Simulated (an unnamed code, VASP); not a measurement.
## One calculation of BN, two programs

INCAR

```
  ALGO = Normal
  EDIFF = 1E-6
  EDIFFG = -0.04
  ENCUT = 600
  GGA = PE
  IBRION = 2
  ISIF = 3
  ISMEAR = 0
  LASPH = True
  LCHARG = False
  LREAL = False
  LWAVE = False
  NELM = 100
  NSW = 90
  PREC = Accurate
  SIGMA = 0.1
```

Contents of KPOINTS:

```
k-points
0
Gamma
  8 8 8
```

Contents of POSCAR:

```
BN
1.0
    0.0000000000      2.7311586800      2.9079228400
    1.3638167500      0.0000000000      2.9079228400
    1.3638167500      2.7311586800      0.0000000000
B N
1 1
Direct
    0.0000000000      0.0000000000      0.0000000000
    0.5000000000      0.5000000000      0.5000000000
```

Input for the unnamed code:

```yaml
crystal:
  lattice:
    - [0.0, 2.73115868, 2.90792284]
    - [1.36381675, 0.0, 2.90792284]
    - [1.36381675, 2.73115868, 0.0]
  atoms:
    - { symbol: B, position: [0.0, 0.0, 0.0] }
    - { symbol: "N", position: [0.5, 0.5, 0.5] }
basis:
  ecutwfc: 420
kpoints:
  mp_grid: { grid: [8, 8, 8] }
hamiltonian:
  xc: pbe
scf:
  occupations: { method: gaussian, width: 0.1 }
  lower_state_search: "off"
output:
  forces: true
  stress: true
  eigenvalues: true
relax:
  adjacent_minimum: "off"
  f_tol: 0.04
  max_steps: 70
  cell: { stress_tol: 0.4 }
```

Alike in both runs: task relaxation of cell and atoms; functional PBE; k mesh 8 × 8 × 8; occupations gaussian, width 0.1 eV; no spin polarisation.

|  | VASP | unnamed code |
| --- | --- | --- |
| version | VASP 6.6.1 | unnamed code |
| potentials or method | VASP PAW PBE potentials, release 64 (B, N), cutoff 600 eV | scalar-relativistic, plane waves, PAW |
| valence electrons in the cell | 8 | 8 |

|  | VASP | unnamed code | unnamed code less VASP |
| --- | --- | --- | --- |
| gap on the k mesh at the Fermi level, each at its own relaxed structure (eV) | 3.72 | 3.83 | +0.112 |
| relaxed volume (Å³/atom) | 14.68 | 17.85 | +3.169 |
| relaxed cell length with the largest relative difference (Å) | 4.732 | 5.217 | +0.4847 |

One of these differences is far larger than is usual between the two programs; its cause wasn't traced.

Noted on VASP's run: the volume moved by over 15 %.

Cost of the runs:

|  | unnamed code | VASP |
| --- | --- | --- |
| wall time | 34 s | not given |
| run on | 1 thread | 1 core |
| processor | Intel Xeon Platinum 8375C (Ice Lake) | AMD EPYC 9R45 (Zen 5) |
| launch command | `dft run input.yaml --threads 1 --pin off --max-ram 2560MiB --backend cpu --events-out ev --progress --plain --runs-dir out` | `mpirun -np 1 vasp_std > vasp.out` |

Each time is that of a single run on a host shared with other jobs, which can slow it. The unnamed code's time covers its whole relaxation, of 15 steps. The unnamed code was a development build. These times show the scale of the cost.
